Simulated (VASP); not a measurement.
# TiSe2 in VASP: settings compared

TiSe2 is run at these levels: PBE, PBEsol; tasks: single point.

Program: VASP 6.6.1. These are calculated values, not measurements. Logs are shortened: lines on timing, memory, paths and dates and some standing lists are left out, and cuts for length are marked.

**1. The cell of the first run**

The cell holds a slab with vacuum, 3 atoms: a = 3.556 Å, b = 3.556 Å, c = 30.490 Å, α = 90.00°, β = 90.00°, γ = 120.00°.

**2. Single point, PBE, collinear spin, zero start**

INCAR

```
  PREC = Accurate
  ENCUT = 400
  EDIFF = 1E-6
  ISMEAR = -1
  SIGMA = 0.02
  LREAL = False
  LASPH = True
  NELM = 200
  ALGO = Normal
  ISIF = 2
  LWAVE = False
  LCHARG = False
  ISPIN = 2
  MAGMOM = 0 0 0
  LORBIT = 11
  LMAXMIX = 4
  LDIPOL = True
  IDIPOL = 3
  DIPOL = 0.5 0.5 0.295
  GGA = PE
  NBANDS = 23
  GGA_COMPAT = False
  NELMDL = -8
```

KPOINTS

```
Automatic mesh
0
Gamma
  6 6 1
```

POSCAR

```
TiSe2
1.0
    3.5564984822      0.0000000000      0.0000000000
   -1.7782492411      3.0800180341      0.0000000000
    0.0000000000      0.0000000000     30.4902849928
Ti Se
1 2
Direct
    0.0000000000      0.0000000000      0.2951759881
    0.3333333333      0.6666666667      0.3450125327
    0.6666666667      0.3333333333      0.2453394435
```

Potentials or basis: VASP PAW PBE potentials, release 64 (Ti_sv, Se).

On the command line:

```sh
cat potpaw_PBE.64/Ti_sv/POTCAR potpaw_PBE.64/Se/POTCAR > POTCAR
mpirun -np 1 vasp_std > vasp.out
```

OUTCAR:

```text
PREC = Accurate
   ENCUT = 400
   EDIFF = 1E-6
   ISMEAR = -1
   LREAL = False
   LASPH = True
   NELM = 200
   ISIF = 2
   ISPIN = 2
   LORBIT = 11
   GGA = PE
   NELMDL = -8

 ion  position               nearest neighbor table
   1  0.000  0.000  0.295-   2 2.55   3 2.55   2 2.55   3 2.55   3 2.55   2 2.55
   2  0.333  0.667  0.345-   1 2.55   1 2.55   1 2.55
   3  0.667  0.333  0.245-   1 2.55   1 2.55   1 2.55

  LATTYP: Found a hexagonal cell.
 ALAT       =     3.5564984822
 C/A-ratio  =     8.5731190792

  Lattice vectors:

 A1 = (   3.5564984822,   0.0000000000,   0.0000000000)
 A2 = (  -1.7782492411,   3.0800180341,   0.0000000000)
 A3 = (   0.0000000000,   0.0000000000,  30.4902849928)

Analysis of symmetry for initial positions (statically):
=====================================================================
 Subroutine PRICEL returns:
 Original cell was already a primitive cell.

 Routine SETGRP: Setting up the symmetry group for a
 hexagonal supercell.

 Subroutine GETGRP returns: Found 12 space group operations
 (whereof  6 operations were pure point group operations)
 out of a pool of 24 trial point group operations.

The static configuration has the point symmetry C_3v.
 The point group associated with its full space group is D_3d.

Analysis of symmetry for dynamics (positions and initial velocities):
=====================================================================
 Subroutine PRICEL returns:
 Original cell was already a primitive cell.

 Routine SETGRP: Setting up the symmetry group for a
 hexagonal supercell.

 Subroutine GETGRP returns: Found 12 space group operations
 (whereof  6 operations were pure point group operations)
 out of a pool of 24 trial point group operations.

The dynamic configuration has the point symmetry C_3v.
 The point group associated with its full space group is D_3d.

Analysis of structural, dynamic, and magnetic symmetry:
=====================================================================
 Subroutine PRICEL returns:
 Original cell was already a primitive cell.

 Routine SETGRP: Setting up the symmetry group for a
 hexagonal supercell.

 Subroutine GETGRP returns: Found 12 space group operations
 (whereof  6 operations were pure point group operations)
 out of a pool of 24 trial point group operations.

The overall configuration has the point symmetry C_3v.
 The point group associated with its full space group is D_3d.

 Subroutine INISYM returns: Found 12 space group operations
 (whereof  6 operations are pure point group operations),
 and found     1 'primitive' translations

----------------------------------------------------------------------------------------

                                     Primitive cell

  volume of cell :     333.9930

  direct lattice vectors                    reciprocal lattice vectors
     3.556498482  0.000000000  0.000000000     0.281175433  0.162336712  0.000000000
    -1.778249241  3.080018034  0.000000000     0.000000000  0.324673424  0.000000000
     0.000000000  0.000000000 30.490284993     0.000000000  0.000000000  0.032797332

  length of vectors
     3.556498482  3.556498482 30.490284993     0.324673424  0.324673424  0.032797332

  position of ions in fractional coordinates (direct lattice)
     0.000000000  0.000000000  0.295175988
     0.333333333  0.666666667  0.345012533
     0.666666667  0.333333333  0.245339444

  ion indices of the primitive-cell ions
   primitive index   ion index
                 1           1
                 2           2
                 3           3

----------------------------------------------------------------------------------------

 KPOINTS: Automatic mesh

Automatic generation of k-mesh.
 Grid dimensions read from file:
 generate k-points for:    6    6    1

 Generating k-lattice:

  Cartesian coordinates                     Fractional coordinates (reciprocal lattice)
     0.046862572  0.027056119  0.000000000     0.166666667  0.000000000  0.000000000
     0.000000000  0.054112237  0.000000000     0.000000000  0.166666667  0.000000000
     0.000000000  0.000000000  0.032797332     0.000000000  0.000000000  1.000000000

  Length of vectors
     0.054112237  0.054112237  0.032797332

  Shift w.r.t. Gamma in fractional coordinates (k-lattice)
     0.000000000  0.000000000  0.000000000

 Subroutine IBZKPT returns following result:
 ===========================================

 Found      7 irreducible k-points:

 Following reciprocal coordinates:
            Coordinates               Weight
  0.000000  0.000000  0.000000      1.000000
  0.166667  0.000000  0.000000      6.000000
  0.333333  0.000000  0.000000      6.000000
  0.500000  0.000000  0.000000      3.000000
  0.166667  0.166667  0.000000      6.000000
  0.333333  0.166667  0.000000     12.000000
  0.333333  0.333333  0.000000      2.000000
   k-points           NKPTS =      7   k-points in BZ     NKDIM =      7   number of bands    NBANDS=     23
   number of dos      NEDOS =    301   number of ions     NIONS =      3
   total plane-waves  NPLWV = 115200
   dimension x,y,z NGX =    24 NGY =   24 NGZ =  200
   dimension x,y,z NGXF=    48 NGYF=   48 NGZF=  400
   ions per type =               1   2
   NGX,Y,Z   is equivalent  to a cutoff of  11.22, 11.22, 10.90 a.u.
   NGXF,Y,Z  is equivalent  to a cutoff of  22.44, 22.44, 21.81 a.u.
 SYSTEM =  unknown system
   PREC   = accura    normal or accurate (medium, high low for compatibility)
   ISTART =      0    job   : 0-new  1-cont  2-samecut
   ICHARG =      2    charge: 1-file 2-atom 10-const
   ISPIN  =      2    spin polarized calculation?
   LNONCOLLINEAR =      F non collinear calculations
   LSORBIT =      F    spin-orbit coupling
   LASPH  =      T    aspherical Exc in radial PAW
   ENCUT  =  400.0 eV  29.40 Ry    5.42 a.u.   5.80  5.80 49.72*2*pi/ulx,y,z
   NELM   =    200;   NELMIN=  2; NELMDL= -8     # of ELM steps
   EDIFF  = 0.1E-05   stopping-criterion for ELM
   LREAL  =      F    real-space projection
   EDIFFG = 0.1E-04   stopping-criterion for IOM
   NSW    =      0    number of steps for IOM
   IBRION =     -1    ionic relax: 0-MD 1-quasi-New 2-CG
   NFREE  =      0    steps in history (QN), initial steepest desc. (CG)
   ISIF   =      2    stress and relaxation
   ISYM   =      2    0-nonsym 1-usesym 2-fastsym
   POTIM  = 0.5000    time-step for ionic-motion
   TEBEG  =    0.0;   TEEND  =   0.0 temperature during run
   PSTRESS=    0.0 pullay stress
   NELECT =      24.0000    total number of electrons
   NUPDOWN=      -1.0000    fix difference up-down
   EMIN   =  10.00;   EMAX   =-10.00  energy-range for DOS
   EFERMI =   0.00;   METHOD = LEGACY
   ISMEAR =    -1;   SIGMA  =   0.02  broadening in eV -4-tet -1-fermi 0-gaus
   EFERMI_NEDOS =   21; number of points for ismear=-14 and -15
   IALGO  =     38    algorithm
   IMIX   =      4    mixing-type and parameters
     AMIX     =   0.40;   BMIX     =  1.00
     AMIX_MAG =   1.60;   BMIX_MAG =  1.00
  volume/ion in A,a.u.               =     111.33       751.30
  Fermi-wavevector in a.u.,A,eV,Ry     =   0.680612  1.286170  6.302659  0.463232
  Thomas-Fermi vector in A             =   1.759153
   LORBIT       =     11    0 simple, 1 ext, 2 COOP (PROOUT), +10 PAW based schemes
   GGA     = PE    functional components
   LHFCALC =     F    Hartree Fock is set to
   AEXX    =    0.0000 exact exchange contribution
   IVDW    =     0    specifies the selected vdW correction
   LEPSILON=     F    determine dielectric tensor
   LRPA    =     F    only Hartree local field effects (RPA)
 spin polarized calculation
  energy-cutoff  :      400.00
  volume of cell :      333.99
 maximum number of plane-waves:      6088
 NGX is ok and might be reduce to    24
   NGX = 11   NGY = 11   NGZ = 99

 number of electron      24.0000008 magnetization       0.0000047

 dipolmoment           0.000000      0.000000     -0.000003 electrons x Angstroem

 number of electron      24.0000009 magnetization      -0.0000190

 dipolmoment           0.000000      0.000000      0.000000 electrons x Angstroem

 Free energy of the ion-electron system (eV)
  ---------------------------------------------------
  ext. energy  EPLUGINS =         0.00000000
  ---------------------------------------------------
  free energy    TOTEN  =       -18.17708197 eV

  energy without entropy =      -18.17484529  energy(sigma->0) =      -18.17596363

 E-fermi :  -3.3624     XC(G=0):  -2.3242

 val. band max:       -3.3758372431   @ k =   0.5000   0.0000   0.0000
 cond. band min:      -3.2401473292   @ k =   0.3333   0.0000   0.0000
 fundamental gap:      0.1356899139
 Fermi energy:        -3.3623758869

 spin component 1

 k-point     1 :       0.0000    0.0000    0.0000
  band No.  band energies     occupation
      1     -61.0508      1.00000
      2     -37.2834      1.00000
      3     -37.2680      1.00000
      4     -37.2680      1.00000
      5     -17.0241      1.00000
      6     -16.0511      1.00000
[... 155 lines left out ...]
      6     -15.4981      1.00000
[... 15 lines left out ...]
     22       6.2241      0.00000
     23       6.2242      0.00000
 Fermi energy:        -3.3623758869

 spin component 2

 k-point     1 :       0.0000    0.0000    0.0000
  band No.  band energies     occupation
      1     -61.0508      1.00000
      2     -37.2834      1.00000
      3     -37.2680      1.00000
      4     -37.2680      1.00000
      5     -17.0241      1.00000
      6     -16.0511      1.00000
[... 171 lines left out ...]
     22       6.2235      0.00000
     23       6.2235      0.00000

------------------------ aborting loop because EDIFF is reached ----------------------------------------

 vacuum level on the upper side and lower side of the slab       (xc-potential included)         0.002         0.002

  FORCE on cell =-STRESS in cart. coord.  units (eV):
  Direction    XX          YY          ZZ          XY          YZ          ZX
  --------------------------------------------------------------------------------------
  -------------------------------------------------------------------------------------
  Total       -0.0432435     -0.0432435      0.7989233      0.0000000      0.0000000      0.0000000
  in kB       -0.2074407     -0.2074407      3.8324658      0.0000000      0.0000000      0.0000000
  external PRESSURE =       1.1391948 kB  Pullay stress =       0.0000000 kB

 VOLUME and BASIS-vectors are now :
 -----------------------------------------------------------------------------
  energy-cutoff  :      400.00
  volume of cell :      333.99
      direct lattice vectors                 reciprocal lattice vectors
     3.556498482  0.000000000  0.000000000     0.281175433  0.162336712  0.000000000
    -1.778249241  3.080018034  0.000000000     0.000000000  0.324673424  0.000000000
     0.000000000  0.000000000 30.490284993     0.000000000  0.000000000  0.032797332

 POSITION                                       TOTAL-FORCE (eV/Angst)
 -----------------------------------------------------------------------------------
      0.00000      0.00000      9.00000        -0.000000     -0.000000      0.000000
     -0.00000      2.05335     10.51953         0.000000     -0.000000      0.292969
      1.77825      1.02667      7.48047        -0.000000      0.000000     -0.292969
 -----------------------------------------------------------------------------------
    total drift:                                0.000000     -0.000000     -0.000028

  FREE ENERGIE OF THE ION-ELECTRON SYSTEM (eV)
  ---------------------------------------------------
  free  energy   TOTEN  =       -18.1770819710 eV

  energy  without entropy=      -18.1748452946  energy(sigma->0) =      -18.17596363

 vacuum level on the upper side and lower side of the slab         1.971         1.971

 total charge

# of ion       s       p       d       tot
------------------------------------------
    1        2.179   6.162   1.815  10.156
    2        1.471   2.365   0.032   3.867
    3        1.471   2.365   0.032   3.867
--------------------------------------------------
tot          5.121  10.892   1.878  17.891

 magnetization (x)

# of ion       s       p       d       tot
------------------------------------------
    1       -0.000  -0.000  -0.000  -0.000
    2        0.000   0.000  -0.000   0.000
    3        0.000   0.000  -0.000   0.000
--------------------------------------------------
tot         -0.000   0.000  -0.000  -0.000
```

Wall time 2.6 min (1 thread of Intel Xeon 8481C, shared host); peak memory 0.44 GiB.

What came out:

* Free energy: -18.1771 eV
* Largest force: 0.293 eV/Å
* Band gap on the k mesh: zero (filled and empty bands overlap)
* Net moment: 0.00 μB per cell
* Valence electrons inside the program's atomic spheres: Ti 10.16; Se 3.87

Forces in eV/Å, atoms in the order of the input:
```
Ti   0.000  0.000  0.000
Se   0.000  0.000  0.293
Se   0.000  0.000 -0.293
```

Levels at points of the mesh, in eV from the Fermi level:
Spin up:
| k point | band 9 | band 10 | band 11 | band 12 | band 13 | band 14 | band 15 | band 16 |
| --- | --- | --- | --- | --- | --- | --- | --- | --- |
| (0.00, 0.00, 0.00) | -2.33 | -1.35 | 0.37 | 0.37 | 0.39 | 0.39 | 0.84 | 3.49 |
| (0.50, 0.00, 0.00) | -2.65 | -2.39 | -1.87 | -1.18 | -0.01 | 1.26 | 1.62 | 3.36 |
Spin down:
```
           k point  band 8  band 9  band 10  band 11  band 12  band 13  band 14  band 15  band 16  band 17
(0.00, 0.00, 0.00)   -2.33   -2.33    -1.35     0.37     0.37     0.39     0.39     0.84     3.49     3.49
(0.50, 0.00, 0.00)   -4.04   -2.65    -2.39    -1.87    -1.18    -0.01     1.26     1.62     3.36     3.56
```

**3. Single point, PBEsol**

INCAR

```
SYSTEM = TiSe2
PREC = Accurate
ENCUT = 400
EDIFF = 1E-6
ISMEAR = -1
SIGMA = 0.02
LREAL = .FALSE.
LASPH = .TRUE.
NELM = 120
ALGO = Normal
ISIF = 2
LWAVE = .FALSE.
LCHARG = .FALSE.
LDIPOL = .TRUE.
IDIPOL = 3
DIPOL = 0.5 0.5 0.295
GGA = PS
NBANDS = 19
GGA_COMPAT = .FALSE.
NELMDL = -8
```

KPOINTS

```
Automatic mesh
0
G
  6 6 1
  0 0 0
```

POSCAR is that of step 2.

Potentials or basis: VASP PAW PBE potentials, release 64 (Ti_sv, Se).

On the command line:

```sh
cat potpaw_PBE.64/Ti_sv/POTCAR potpaw_PBE.64/Se/POTCAR > POTCAR
mpirun -np 1 vasp_std > vasp.out
```

It took 38 s on 1 thread of Intel Xeon 8481C, shared host; peak memory 0.33 GiB.

Results (log left out):

```yaml
Free_energy: -19.3316 eV
Largest_force: 0.019 eV/Å
Band_gap_on_the_k_mesh: zero (bands 12 and 13 overlap by 0.42 eV)
```

Forces in eV/Å, atoms in the order of the input:
```
Ti   0.000  0.000  0.000
Se   0.000  0.000 -0.019
Se   0.000  0.000  0.019
```

Levels at points of the mesh, in eV from the Fermi level:
| k point | band 8 | band 9 | band 10 | band 11 | band 12 | band 13 | band 14 | band 15 | band 16 | band 17 |
| --- | --- | --- | --- | --- | --- | --- | --- | --- | --- | --- |
| (0.00, 0.00, 0.00) | -2.30 | -2.30 | -1.31 | 0.41 | 0.41 | 0.41 | 0.41 | 0.85 | 3.54 | 3.54 |
| (0.50, 0.00, 0.00) | -4.04 | -2.63 | -2.36 | -1.85 | -1.15 | -0.01 | 1.28 | 1.64 | 3.42 | 3.62 |

Caveat: the PAW data sets were made with another functional, which shifts forces and pressure a little.

(Continued in part 2 of 2.)

The gap in the log of VASP goes by the Fermi energy; the results here count the filled bands.